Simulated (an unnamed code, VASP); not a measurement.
MnO in VASP and in the unnamed code

File INCAR:

```
ALGO = Normal
EDIFF = 1E-7
ENCUT = 520
GGA = PE
ISIF = 2
ISMEAR = -1
ISPIN = 2
LASPH = True
LCHARG = False
LMAXMIX = 4
LORBIT = 11
LREAL = False
LWAVE = False
MAGMOM = 4 0
NBANDS = 20
NELM = 150
PREC = Accurate
SIGMA = 0.05
```

The input KPOINTS:

```
k-points
0
Gamma
  16 16 16
```

POSCAR

```
MnO
1.0
    0.0000000000      2.2220000000      2.1775600000
    2.2220000000      0.0000000000      2.1775600000
    2.2220000000      2.2220000000      0.0000000000
Mn O
1 1
Direct
    0.0000000000      0.0000000000      0.0000000000
    0.5000000000      0.5000000000      0.5000000000
```

Input for the unnamed code:

```yaml
crystal:
  lattice:
    - [0.0, 2.222, 2.17756]
    - [2.222, 0.0, 2.17756]
    - [2.222, 2.222, 0.0]
  atoms:
    - { symbol: Mn, position: [0.0, 0.0, 0.0], spin: 4.0 }
    - { symbol: O, position: [0.5, 0.5, 0.5] }
magnetization:
  spin_polarized: true
kpoints:
  mp_grid: { grid: [16, 16, 16] }
  band_path:
    path:
      - [0.0, 0.0, 0.0]
      - [0.0, 0.5, 0.5]
      - [0.25, 0.75, 0.5]
      - [0.0, 0.5, 0.0]
      - [0.0, 0.0, 0.0]
      - [0.5, 0.5, 0.0]
      - [0.3801541025, 0.6198458975, 0.0]
      - [-0.3801541025, 0.3801541025, 0.0]
      - [0.0, 0.0, 0.0]
    npoints: 5
scf:
  occupations: { method: fermi_dirac, width: 0.05 }
hamiltonian:
  xc: pbe
  pseudopotentials: { kind: all_electron, lapw: { basis_error: 0.00025 } }
output:
  forces: true
  stress: true
  eigenvalues: true
```

Change from the starting cell: zz strain of -2 %.

Alike in both runs: task single point; functional PBE; k mesh 16 × 16 × 16; occupations fermi-dirac, width 0.05 eV; collinear spin.

```csv
,VASP,unnamed code
version,VASP 6.6.1,unnamed code
potentials or method,"VASP PAW PBE potentials, release 64 (Mn_pv, O), cutoff 520 eV","all-electron LAPW, scalar-relativistic"
```

```tsv
	VASP	unnamed code	unnamed code less VASP
pressure (GPa)	2.4	2.2	-0.20
net moment per atom (μB)	2.35	2.35	0.000
size of the moment on the site where the two differ most (μB)	4.28	4.25	-0.035
```

Site moments also hang on the region over which each program counts them. The unnamed code ran all-electron here, and VASP with PAW potentials.

How long it took:

- unnamed code: 143 s of wall time on 1 thread of an Arm Neoverse V2, started by `dft run input.yaml --threads 1 --pin off --max-ram 3072MiB --backend cpu --events-out ev --progress --plain --runs-dir out`.

Each time is that of a single run on a host shared with other jobs, which can slow it. A time includes anything else that the run computed. The unnamed code was a development build.
